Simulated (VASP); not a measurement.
# Fe (Fd-3m) in VASP: a series of runs, part 2 of 2

VASP 6.6.1. Earlier steps stand in the parts before.

## Step 5: Single point, revPBE (volume scaled by 0.92)

INCAR

```
SYSTEM = Fe
PREC = Accurate ; ENCUT = 520
EDIFF = 1E-6 ; ISMEAR = -1
SIGMA = 0.1 ; LREAL = .FALSE.
LASPH = .TRUE. ; NELM = 60
ALGO = Normal ; ISIF = 2
LWAVE = .FALSE. ; LCHARG = .FALSE.
GGA = RE ; NBANDS = 15
```

KPOINTS

```
regular mesh
0
G
  13 13 13
  0 0 0
```

POSCAR

```
Fe
1.0
    0.0000000000      2.3854658553      2.3854658553
    2.3854658553      0.0000000000      2.3854658553
    2.3854658553      2.3854658553      0.0000000000
Fe
2
Direct
    0.1250000000      0.1250000000      0.1250000000
    0.8750000000      0.8750000000      0.8750000000
```

Potentials or basis: VASP PAW PBE potentials, release 64 (Fe).

On the command line:

```
cat potpaw_PBE.64/Fe/POTCAR > POTCAR
mpirun -np 1 vasp_std > vasp.out
```

OUTCAR:

```text
SYSTEM = Fe
   PREC = Accurate
   ENCUT = 520
   EDIFF = 1E-6
   ISMEAR = -1
   LREAL = .FALSE.
   LASPH = .TRUE.
   NELM = 60
   ISIF = 2
   GGA = RE

 ion  position               nearest neighbor table
   1  0.125  0.125  0.125-   2 2.07   2 2.07   2 2.07   2 2.07
   2  0.875  0.875  0.875-   1 2.07   1 2.07   1 2.07   1 2.07

  LATTYP: Found a face centered cubic cell.
 ALAT       =     4.7709317106

  Lattice vectors:

 A1 = (   0.0000000000,   2.3854658553,   2.3854658553)
 A2 = (   2.3854658553,   0.0000000000,   2.3854658553)
 A3 = (   2.3854658553,   2.3854658553,   0.0000000000)

Analysis of symmetry for initial positions (statically):
=====================================================================
 Subroutine PRICEL returns:
 Original cell was already a primitive cell.

 Routine SETGRP: Setting up the symmetry group for a
 face centered cubic supercell.

 Subroutine GETGRP returns: Found 48 space group operations
 (whereof 12 operations were pure point group operations)
 out of a pool of 48 trial point group operations.

The static configuration has the point symmetry D_3d.
 The point group associated with its full space group is O_h .

Analysis of symmetry for dynamics (positions and initial velocities):
=====================================================================
 Subroutine PRICEL returns:
 Original cell was already a primitive cell.

 Routine SETGRP: Setting up the symmetry group for a
 face centered cubic supercell.

 Subroutine GETGRP returns: Found 48 space group operations
 (whereof 12 operations were pure point group operations)
 out of a pool of 48 trial point group operations.

The dynamic configuration has the point symmetry D_3d.
 The point group associated with its full space group is O_h .

 Subroutine INISYM returns: Found 48 space group operations
 (whereof 12 operations are pure point group operations),
 and found     1 'primitive' translations

----------------------------------------------------------------------------------------

                                     Primitive cell

  volume of cell :      27.1487

  direct lattice vectors                    reciprocal lattice vectors
     0.000000000  2.385465855  2.385465855    -0.209602665  0.209602665  0.209602665
     2.385465855  0.000000000  2.385465855     0.209602665 -0.209602665  0.209602665
     2.385465855  2.385465855  0.000000000     0.209602665  0.209602665 -0.209602665

  length of vectors
     3.373558165  3.373558165  3.373558165     0.363042465  0.363042465  0.363042465

  position of ions in fractional coordinates (direct lattice)
     0.125000000  0.125000000  0.125000000
     0.875000000  0.875000000  0.875000000

  ion indices of the primitive-cell ions
   primitive index   ion index
                 1           1
                 2           2

----------------------------------------------------------------------------------------

 KPOINTS: regular mesh

Automatic generation of k-mesh.
 Grid dimensions read from file:
 generate k-points for:   13   13   13

 Generating k-lattice:

  Cartesian coordinates                     Fractional coordinates (reciprocal lattice)
    -0.016123282  0.016123282  0.016123282     0.076923077  0.000000000  0.000000000
     0.016123282 -0.016123282  0.016123282     0.000000000  0.076923077  0.000000000
     0.016123282  0.016123282 -0.016123282     0.000000000  0.000000000  0.076923077

  Length of vectors
     0.027926343  0.027926343  0.027926343

  Shift w.r.t. Gamma in fractional coordinates (k-lattice)
     0.000000000  0.000000000  0.000000000

 Subroutine IBZKPT returns following result:
 ===========================================

 Found     84 irreducible k-points:

 Following reciprocal coordinates:
            Coordinates               Weight
  0.000000  0.000000  0.000000      1.000000
  0.076923  0.000000  0.000000      8.000000
  0.153846  0.000000  0.000000      8.000000
  0.230769  0.000000  0.000000      8.000000
  0.307692  0.000000  0.000000      8.000000
  0.384615  0.000000  0.000000      8.000000
[... 16 lines left out ...]
  0.384615  0.153846  0.000000     24.000000
  0.461538  0.153846  0.000000     24.000000
 [... further k-points ...]
   k-points           NKPTS =     84   k-points in BZ     NKDIM =     84   number of bands    NBANDS=     15
   number of dos      NEDOS =    301   number of ions     NIONS =      2
   total plane-waves  NPLWV =  21952
   dimension x,y,z NGX =    28 NGY =   28 NGZ =   28
   dimension x,y,z NGXF=    56 NGYF=   56 NGZF=   56
   ions per type =               2
   NGX,Y,Z   is equivalent  to a cutoff of  13.80, 13.80, 13.80 a.u.
   NGXF,Y,Z  is equivalent  to a cutoff of  27.60, 27.60, 27.60 a.u.
 SYSTEM =  Fe
   PREC   = accura    normal or accurate (medium, high low for compatibility)
   ISTART =      0    job   : 0-new  1-cont  2-samecut
   ICHARG =      2    charge: 1-file 2-atom 10-const
   ISPIN  =      1    spin polarized calculation?
   LNONCOLLINEAR =      F non collinear calculations
   LSORBIT =      F    spin-orbit coupling
   LASPH  =      T    aspherical Exc in radial PAW
   ENCUT  =  520.0 eV  38.22 Ry    6.18 a.u.   6.27  6.27  6.27*2*pi/ulx,y,z
   NELM   =     60;   NELMIN=  2; NELMDL= -5     # of ELM steps
   EDIFF  = 0.1E-05   stopping-criterion for ELM
   LREAL  =      F    real-space projection
   EDIFFG = 0.1E-04   stopping-criterion for IOM
   NSW    =      0    number of steps for IOM
   IBRION =     -1    ionic relax: 0-MD 1-quasi-New 2-CG
   NFREE  =      0    steps in history (QN), initial steepest desc. (CG)
   ISIF   =      2    stress and relaxation
   ISYM   =      2    0-nonsym 1-usesym 2-fastsym
   POTIM  = 0.5000    time-step for ionic-motion
   TEBEG  =    0.0;   TEEND  =   0.0 temperature during run
   PSTRESS=    0.0 pullay stress
   NELECT =      16.0000    total number of electrons
   NUPDOWN=      -1.0000    fix difference up-down
   EMIN   =  10.00;   EMAX   =-10.00  energy-range for DOS
   EFERMI =   0.00;   METHOD = LEGACY
   ISMEAR =    -1;   SIGMA  =   0.10  broadening in eV -4-tet -1-fermi 0-gaus
   EFERMI_NEDOS =   21; number of points for ismear=-14 and -15
   IALGO  =     38    algorithm
   IMIX   =      4    mixing-type and parameters
     AMIX     =   0.40;   BMIX     =  1.00
     AMIX_MAG =   1.60;   BMIX_MAG =  1.00
  volume/ion in A,a.u.               =      13.57        91.60
  Fermi-wavevector in a.u.,A,eV,Ry     =   1.372561  2.593764 25.632334  1.883923
  Thomas-Fermi vector in A             =   2.498157
   LORBIT       =      0    0 simple, 1 ext, 2 COOP (PROOUT), +10 PAW based schemes
   GGA     = RE    functional components
   LHFCALC =     F    Hartree Fock is set to
   AEXX    =    0.0000 exact exchange contribution
   IVDW    =     0    specifies the selected vdW correction
   LEPSILON=     F    determine dielectric tensor
   LRPA    =     F    only Hartree local field effects (RPA)
 non-spin polarized calculation
  energy-cutoff  :      520.00
  volume of cell :       27.15
 maximum number of plane-waves:       748
 NGX is ok and might be reduce to    28
   NGX = 13   NGY = 13   NGZ = 13

 number of electron      15.9999996 magnetization

 Free energy of the ion-electron system (eV)
  ---------------------------------------------------
  ext. energy  EPLUGINS =         0.00000000
  ---------------------------------------------------
  free energy    TOTEN  =       -13.13105022 eV

  energy without entropy =      -13.05334969  energy(sigma->0) =      -13.09219995

 E-fermi :   4.2553     XC(G=0): -11.7796

 val. band max:        4.2468896536   @ k =   0.3846   0.0000   0.0000
 cond. band min:       4.2649438915   @ k =   0.2308   0.2308   0.0000
 fundamental gap:      0.0180542379
 Fermi energy:         4.2552901970

 k-point     1 :       0.0000    0.0000    0.0000
  band No.  band energies     occupation
      1      -2.7110      2.00000
      2       1.2595      2.00000
      3       1.2595      2.00000
      4       1.6303      2.00000
      5       1.6303      2.00000
      6       1.6303      2.00000
      7       3.8294      1.97212
      8       3.8294      1.97212
      9       3.8294      1.97212
     10       5.6013      0.00000
     11       5.6013      0.00000
     12      19.1644      0.00000
     13      19.1644      0.00000
     14      19.1644      0.00000
[... 401 lines left out ...]
      2       0.7122      2.00000
      3       1.5436      2.00000
      4       1.6855      2.00000
      5       1.8184      2.00000
      6       2.3126      2.00000
      7       2.9492      2.00000
      8       4.3505      0.55673
      9       4.3941      0.39954
     10       5.2394      0.00011
     11       5.6394      0.00000
     12       7.7985      0.00000
     13      13.5270      0.00000
     14      13.6296      0.00000
     15      16.5847      0.00000

 [... further k-points ...]
[... 5 lines left out ...]
  --------------------------------------------------------------------------------------
  -------------------------------------------------------------------------------------
  Total        2.1003549      2.1003549      2.1003549     -0.0000000      0.0000000      0.0000000
  in kB      123.9520334    123.9520334    123.9520334     -0.0000000      0.0000000      0.0000000
  external PRESSURE =     123.9520334 kB  Pullay stress =       0.0000000 kB

 VOLUME and BASIS-vectors are now :
 -----------------------------------------------------------------------------
  energy-cutoff  :      520.00
  volume of cell :       27.15
      direct lattice vectors                 reciprocal lattice vectors
     0.000000000  2.385465855  2.385465855    -0.209602665  0.209602665  0.209602665
     2.385465855  0.000000000  2.385465855     0.209602665 -0.209602665  0.209602665
     2.385465855  2.385465855  0.000000000     0.209602665  0.209602665 -0.209602665

 POSITION                                       TOTAL-FORCE (eV/Angst)
 -----------------------------------------------------------------------------------
      0.59637      0.59637      0.59637        -0.000000     -0.000000     -0.000000
      4.17457      4.17457      4.17457         0.000000      0.000000      0.000000
 -----------------------------------------------------------------------------------
    total drift:                                0.000000     -0.000000     -0.000000

  FREE ENERGIE OF THE ION-ELECTRON SYSTEM (eV)
  ---------------------------------------------------
  free  energy   TOTEN  =       -13.1310502161 eV

  energy  without entropy=      -13.0533496869  energy(sigma->0) =      -13.09219995
```

Wall time 17 s (1 thread of Intel Xeon Platinum 8559C (Emerald Rapids), shared host); peak memory 0.17 GiB.

Results:

```yaml
Free_energy: -13.1311 eV
Pressure: 12.4 GPa
Band_gap_on_the_k_mesh: zero (band 8 reaches 4.66 eV, above the bottom of band 9 at 3.81 eV)
```

Levels at points of the mesh, in eV from the Fermi level:
| k point | band 5 | band 6 | band 7 | band 8 | band 9 | band 10 | band 11 | band 12 |
| --- | --- | --- | --- | --- | --- | --- | --- | --- |
| (0.00, 0.00, 0.00) | -2.62 | -2.62 | -0.43 | -0.43 | -0.43 | 1.35 | 1.35 | 14.91 |

Caveat: the PAW data sets were made with another functional, which shifts forces and pressure a little; the run has no spin polarisation.

## Step 6: Single point, revPBE (volume scaled by 0.96)

INCAR

```
SYSTEM = Fe
  ALGO = Normal
  EDIFF = 1E-6
  ENCUT = 520
  GGA = RE
  ISIF = 2
  ISMEAR = -1
  LASPH = .True.
  LCHARG = .False.
  LREAL = .False.
  LWAVE = .False.
  NBANDS = 15
  NELM = 60
  PREC = Accurate
  SIGMA = 0.1
```

KPOINTS

```
k-points
0
Gamma
  13 13 13
  0 0 0
```

POSCAR

```
Fe
1.0
    0.0000000000      2.4195485438      2.4195485438
    2.4195485438      0.0000000000      2.4195485438
    2.4195485438      2.4195485438      0.0000000000
Fe
2
Direct
    0.1250000000      0.1250000000      0.1250000000
    0.8750000000      0.8750000000      0.8750000000
```

Potentials or basis: VASP PAW PBE potentials, release 64 (Fe).

On the command line:

```
cat potpaw_PBE.64/Fe/POTCAR > POTCAR
mpirun -np 1 vasp_std > vasp.out
```

It took 18 s on 1 thread of Intel Xeon Platinum 8559C (Emerald Rapids), shared host; peak memory 0.17 GiB.

It converged, with:

| Property | Result |
| --- | --- |
| Free energy | -13.1933 eV |
| Pressure | 4.8 GPa |
| Band gap on the k mesh | zero (band 8 reaches 4.26 eV, above the bottom of band 9 at 3.46 eV) |

Levels at points of the mesh, in eV from the Fermi level:
```csv
k point,band 6,band 7,band 8,band 9,band 10,band 11
"(0.00, 0.00, 0.00)",-2.50,-0.40,-0.40,-0.40,1.26,1.26
```

Caveat: the PAW data sets were made with another functional, which shifts forces and pressure a little; the run has no spin polarisation.

## Step 7: Summary

| cell | gap on the mesh (eV) | pressure (GPa) |
| --- | --- | --- |
| a = 3.324 Å, angles 60.0°, 2 atoms | none | 21.8 |
| a = 3.374 Å, angles 60.0°, 2 atoms | none | 12.4 |
| a = 3.422 Å, angles 60.0°, 2 atoms | none | 4.8 |

Alike in all rows: task single point; level revPBE; potentials or basis VASP PAW PBE potentials, release 64 (Fe); no spin polarisation; k mesh 13 × 13 × 13; cutoff (eV) 520; smearing fermi-dirac 0.1 eV.

Caveats: the PAW data sets were made with another functional, which shifts forces and pressure a little; the run has no spin polarisation.

Absolute energies hang on the potentials; compare differences alone.
